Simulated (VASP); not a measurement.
## Zn15HSe16 (a cell with a defect) (V_Zn-H): single point with LDA

Zn15HSe16 (a cell with a defect) (V_Zn-H):

```xyz
32
Lattice="-5.6649 5.6649 -5.6649 5.6649 5.6649 5.6649 5.6649 -5.6649 -5.6649" Properties=species:S:1:pos:R:3 pbc="T T T"
Zn   -0.0547   -0.0467   -0.0966
Zn    5.6120   -2.7372   -2.7851
Zn    5.6567    0.0603   -0.0348
Zn    5.6569    2.8658    2.7716
Zn    2.8325   -2.8276   -5.6702
Zn    2.8569    0.0605   -2.8355
Zn    2.8590    5.6656    2.7685
Zn   -0.0314   -0.0237   -5.6605
Zn    0.0515    2.8668   -2.8330
Zn    0.0520    5.6649   -0.0357
Zn    5.6352    2.8291   -2.8096
Zn   -2.8351    2.8402   -5.6716
Zn   -2.7472    5.6180   -2.7868
Zn    2.8305    2.8379   -5.6734
Zn    2.8233    5.6427   -2.8113
Se    1.4386   -1.3986   -1.4587
Se    1.3041    1.3124    1.5188
Se    7.1051   -1.3740   -1.4345
Se    7.0927    1.4214    1.4102
Se   -1.4071    1.4465   -1.4584
Se    4.2591   -1.3758   -4.2793
Se    4.1973    1.5011   -1.3746
Se    4.1961    4.2029    1.3283
Se    1.4227   -1.4083   -7.0886
Se    1.4130    1.4231   -4.2697
Se    1.4941    4.2071   -1.3754
Se    1.4132    7.1012    1.4088
Se   -1.4147    1.4309   -7.0901
Se   -1.3843    4.2665   -4.2801
Se   -1.3844    7.1111   -1.4349
Se    4.2504    4.2567   -4.2640
H     2.1606    2.1718    0.6641
```

```yaml
Program: VASP 6.6.1
Task: single point
Functional: LDA
Potentials_or_basis: VASP PAW LDA potentials, release 64 (Zn, Se, H)
Cutoff: 400 eV
k_mesh: 1 × 1 × 1, shifted
Occupations: fermi-dirac, width 0.01 eV
Spin: collinear spin
Fixed_moment: 2 μB
```

```json
{
 "Largest force": "0.365 eV/Å",
 "Net moment": "2.00 μB per cell",
 "Site moments": "Zn +0.00, +0.02, +0.01; Se +0.04, +0.03, +0.05, +0.23, +0.22, +0.02; H -0.00 μB",
 "Valence electrons inside the program's atomic spheres": "Zn 10.78, 10.76, 10.77; Se 3.87, 3.91, 3.80, 3.88; H 0.52"
}
```

Forces in eV/Å, atoms in the order of the input:
```
Zn  -0.006 -0.007  0.014
Zn  -0.007 -0.014  0.005
Zn  -0.005  0.001  0.013
Zn  -0.008 -0.012 -0.001
Zn  -0.003  0.000  0.001
Zn  -0.008  0.001  0.009
Zn  -0.014 -0.008  0.003
Zn  -0.020 -0.019  0.000
Zn   0.003 -0.011  0.006
Zn   0.001 -0.007  0.014
Zn  -0.022 -0.005  0.020
Zn   0.005 -0.007 -0.002
Zn  -0.014 -0.007  0.009
Zn   0.003  0.004  0.008
Zn  -0.004 -0.019  0.021
Se  -0.013  0.014  0.010
Se  -0.215 -0.207  0.210
Se  -0.015 -0.012 -0.014
Se  -0.010  0.021 -0.022
Se   0.014 -0.012  0.009
Se   0.014 -0.012  0.010
Se   0.152 -0.132 -0.161
Se   0.148  0.159  0.132
Se   0.015  0.000 -0.001
Se   0.023  0.018  0.018
Se  -0.131  0.153 -0.152
Se   0.024 -0.017 -0.019
Se  -0.005  0.019  0.006
Se  -0.012  0.014  0.012
Se  -0.012 -0.012 -0.014
Se  -0.004 -0.004 -0.021
H    0.126  0.121 -0.123
```

It took 6.3 min on 1 thread of Intel(R) Xeon(R) Platinum 8259CL CPU @ 2.50GHz (Skylake/Cascade Lake), on a shared host, peak memory 0.53 GiB.

Caveat: the k points lie up to 0.78 Å⁻¹ apart; the cell carries a net charge on a neutralising background, which shifts energy and pressure; the total moment is fixed, so each spin has its own Fermi level.
